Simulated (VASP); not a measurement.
# C: single point with PBEsol

Crystal: C.

```xyz
10
Lattice="1.2534 0.7236 10.0411 -1.2534 0.7236 10.0411 0.0000 -1.4473 10.0411" Properties=species:S:1:pos:R:3 pbc="T T T"
C     0.0000    0.0000    0.7477
C     0.0000    0.0000   29.3757
C     0.0000    0.0000    3.2740
C     0.0000    0.0000   26.8494
C     0.0000    0.0000    4.7705
C     0.0000    0.0000   25.3529
C     0.0000    0.0000   11.2922
C     0.0000    0.0000   18.8312
C     0.0000    0.0000   12.8120
C     0.0000    0.0000   17.3114
```

* Program: VASP 6.6.1
* Task: single point
* Functional: PBEsol
* Potentials or basis: VASP PAW PBE potentials, release 64 (C)
* Cutoff: 520 eV
* k mesh: 12 × 12 × 12
* Occupations: gaussian, width 0.05 eV
* Spin: no spin polarisation
* Dipole correction: no
* Further INCAR settings: ALGO = Normal; EDIFF = 1e-07; NBANDS = 31

```json
{"Pressure": "14.6 GPa", "Largest force": "0.226 eV/Å", "Band gap on the k mesh": "4.17 eV (least direct gap 5.06 eV)"}
```

Forces on the atoms (eV/Å):
```
C    0.000  0.000  0.150
C    0.000  0.000 -0.150
C    0.000  0.000 -0.144
C    0.000  0.000  0.144
C    0.000  0.000  0.226
C    0.000  0.000 -0.226
C    0.000  0.000 -0.177
C    0.000  0.000  0.177
C    0.000  0.000  0.180
C    0.000  0.000 -0.180
```

Stress tensor (GPa, compression positive):
```
 2.49  0.00  0.00
 0.00  2.49  0.00
 0.00  0.00 38.78
```

Levels at points of the mesh, in eV from the valence-band top:
| k point | band 17 | band 18 | band 19 | band 20 | band 21 | band 22 | band 23 | band 24 |
| --- | --- | --- | --- | --- | --- | --- | --- | --- |
| (0.00, 0.00, 0.00) | -1.50 | -0.22 | 0.00 | 0.00 | 5.06 | 5.06 | 6.14 | 6.65 |
| (0.50, 0.00, 0.00) | -4.70 | -4.64 | -3.66 | -2.93 | 4.41 | 4.43 | 6.33 | 6.42 |
| (0.50, 0.50, 0.00) | -4.30 | -4.23 | -3.50 | -3.48 | 4.17 | 5.15 | 5.21 | 5.83 |
| (0.50, 0.50, 0.50) | -0.56 | -0.56 | -0.51 | -0.51 | 5.63 | 5.63 | 5.75 | 5.75 |

Wall time 42 min on 1 thread of AMD EPYC 9R45 96-Core Processor (Zen 5), on a shared host, peak memory 0.93 GiB.

Caveat: the stress differs along the axes, from 2 to 39 GPa; the PAW data sets were made with another functional, which shifts forces and pressure a little. A k mesh can miss the band edges.
